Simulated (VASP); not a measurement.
# CuGe4: single point with PBE+D3(BJ)

System: CuGe4, a slab with vacuum.

```xyz
5
Lattice="4.0304 0.0000 0.0000 -2.0152 3.4904 0.0000 0.0000 0.0000 21.5984" Properties=species:S:1:pos:R:3 pbc="T T T"
Ge    0.0000    2.3269    4.0000
Ge    0.0000    0.0000    4.8227
Ge    0.0000    0.0000    7.4366
Ge    2.0152    1.1635    8.1984
Cu    4.7021    2.7148   10.9984
```

```yaml
Program: VASP 6.6.1
Task: single point
Functional: PBE
Dispersion: D3(BJ)
Potentials_or_basis: VASP PAW PBE potentials, release 64 (Ge_d, Cu)
Cutoff: 520 eV
k_mesh: 9 × 9 × 1
Occupations: gaussian, width 0.1 eV
Spin: no spin polarisation
```

```yaml
Largest_force: 0.818 eV/Å
Band_gap_on_the_k_mesh: zero (an odd number of electrons rules out a gap without spin polarisation)
Dispersion_energy_per_atom: -0.241 eV
```

Forces in eV/Å, atoms in the order of the input:
```
Ge  -0.021 -0.012  0.163
Ge   0.018  0.010  0.034
Ge   0.036  0.021 -0.257
Ge  -0.090 -0.052  0.811
Cu   0.058  0.033 -0.751
```

Levels at points of the mesh, in eV from the Fermi level:
```csv
k point,band 30,band 31,band 32,band 33,band 34,band 35,band 36,band 37
"(0.00, 0.00, 0.00)",-0.88,-0.54,-0.53,0.05,0.05,0.71,1.18,1.77
```

Run time: 7.2 min on 1 thread of Intel(R) Xeon(R) 6975P-C (Granite Rapids) (shared host), peak memory 0.55 GiB.

Caveat: an odd number of electrons without spin polarisation forces a metal; a magnetic or distorted state may lie lower.
